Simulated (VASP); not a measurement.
Set up this calculation in VASP 6.6.1, as the native input.

| Item | Value |
| --- | --- |
| Task | single point |
| Functional | HSE06 |
| Potentials or basis | VASP PAW PBE potentials, release 64 (Zn, O) |
| Cutoff | 520 eV |
| k mesh | 6 × 6 × 6 |
| Occupations | fermi-dirac, width 0.02 eV |
| Spin | no spin polarisation |
| Dipole correction | no |
| Grid for exact exchange (PRECFOCK) | Normal |
| Further INCAR settings | ALGO = Normal; EDIFF = 1e-06; NBANDS = 16 |
| Share of exact exchange | 0.25 |
| Screening parameter | 0.2079 1/Å |

ZnO:

```
CELL_PARAMETERS angstrom
2.64617 0.00000 0.00000
0.00000 2.64617 0.00000
0.00000 0.00000 2.64617
ATOMIC_POSITIONS crystal
Zn 0.00000 0.00000 0.00000
O 0.50000 0.50000 0.50000
```

These files were run (other wordings do the same):

POSCAR

```
ZnO
1.0
    2.6461709590      0.0000000000      0.0000000000
    0.0000000000      2.6461709590      0.0000000000
    0.0000000000      0.0000000000      2.6461709590
Zn O
1 1
Direct
    0.0000000000      0.0000000000      0.0000000000
    0.5000000000      0.5000000000      0.5000000000
```

INCAR.step1

```
SYSTEM = ZnO
  PREC = Accurate
  ENCUT = 520
  EDIFF = 1E-5
  ISMEAR = -1
  SIGMA = 0.02
  LREAL = .False.
  LASPH = .True.
  NELM = 120
  ALGO = Normal
  ISIF = 2
  LWAVE = .True.
  LCHARG = .False.
  NBANDS = 16
  GGA = PE
  GGA_COMPAT = .False.
```

INCAR.step2

```
SYSTEM = ZnO
  PREC = Accurate
  ENCUT = 520
  EDIFF = 1E-6
  ISMEAR = -1
  SIGMA = 0.02
  LREAL = .False.
  LASPH = .True.
  NELM = 120
  ALGO = Normal
  ISIF = 2
  LWAVE = .False.
  LCHARG = .False.
  GGA = PE
  LHFCALC = .True.
  HFSCREEN = 0.2079
  PRECFOCK = Normal
  NBANDS = 16
  ISTART = 1
  GGA_COMPAT = .False.
```

KPOINTS

```
regular mesh
0
Gamma
  6 6 6
  0 0 0
```

Potentials or basis: VASP PAW PBE potentials, release 64 (Zn, O).

Run with:

```sh
$ cat potpaw_PBE.64/Zn/POTCAR potpaw_PBE.64/O/POTCAR > POTCAR
$ cp INCAR.step1 INCAR
$ mpirun -np 1 vasp_std > vasp.out
$ cp INCAR.step2 INCAR
$ mpirun -np 1 vasp_std > vasp.out
```

It gave:

The pressure is 1.3 GPa and the band gap on the k mesh is 0.81 eV (least direct gap 2.12 eV).

Caveat: the structure was generated, so it needn't be the stable form of ZnO; the PAW data sets were made with another functional, which shifts forces and pressure a little.

It took 27 min on 1 thread of Oxide Virtual Turin-like Processor, with other jobs on the host, peak memory 0.2 GiB.
